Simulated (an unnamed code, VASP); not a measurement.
# Te in VASP and in the unnamed code

The input INCAR:

```
SYSTEM = Te
ALGO = Normal
EDIFF = 1E-6
EDIFFG = -0.01
ENCUT = 600
GGA = RE
IBRION = 2
ISIF = 3
ISMEAR = -1
LASPH = .True.
LCHARG = .False.
LREAL = .False.
LWAVE = .False.
NELM = 100
NSW = 80
PREC = Accurate
SIGMA = 0.1
```

File KPOINTS:

```
k-points
0
Gamma
  11 11 6
  0 0 0
```

POSCAR

```
Te
1.0
    3.4420649897      0.0000000000      0.0000000000
   -1.7210324948      2.9809157225      0.0000000000
    0.0000000000      0.0000000000      5.6208921281
Te
2
Direct
    0.3333333333      0.6666666667      0.2500000000
    0.6666666667      0.3333333333      0.7500000000
```

Input for the unnamed code:

```yaml
crystal:
  lattice:
    - [3.4420649897, 0.0, 0.0]
    - [-1.7210324948, 2.9809157225, 0.0]
    - [0.0, 0.0, 5.6208921281]
  atoms:
    - { symbol: Te, position: [0.3333333333, 0.6666666667, 0.25] }
    - { symbol: Te, position: [0.6666666667, 0.3333333333, 0.75] }
hamiltonian:
  xc: revpbe
  pseudopotentials:
    kind: paw
    paw:
      Te: "pseudopotentials/Te.paw"
basis:
  ecutwfc: 420
  fft_grid_basis: typed
kpoints:
  mp_grid: { grid: [11, 11, 6], shift: [0, 0, 0] }
magnetization:
  spin_polarized: false
scf:
  occupations: { method: fermi_dirac, width: 0.1 }
relax:
  max_steps: 60
  f_tol: 0.01
  cell: {}
output:
  write_density: true
  write_potential: true
  elf: true
  volumetric_format: npy
```

Alike in both runs: task relaxation of cell and atoms; functional revPBE; k mesh 11 × 11 × 6; occupations fermi-dirac, width 0.1 eV; no spin polarisation.

|  | VASP | unnamed code |
| --- | --- | --- |
| version | VASP 6.6.1 | unnamed code |
| potentials or method | VASP PAW PBE potentials, release 64 (Te) | plane waves (420 eV) with PAW, scalar-relativistic |
| plane-wave cutoff (eV) | 600 | 420 |
| valence electrons in the cell | 12 | 32 |

|  | VASP | unnamed code | unnamed code less VASP |
| --- | --- | --- | --- |
| relaxed volume (Å³/atom) | 32.21 | 32.27 | +0.063 |
| relaxed length of the cell vector where the two differ most in proportion (Å) | 4.107 | 4.111 | +0.0039 |

VASP's potentials were made for PBE, not for revPBE. VASP's potentials hold 12 valence electrons a cell and the unnamed code's 32, so a difference there can come from the potentials and not from the codes.

Neither program's run includes spin-orbit coupling.
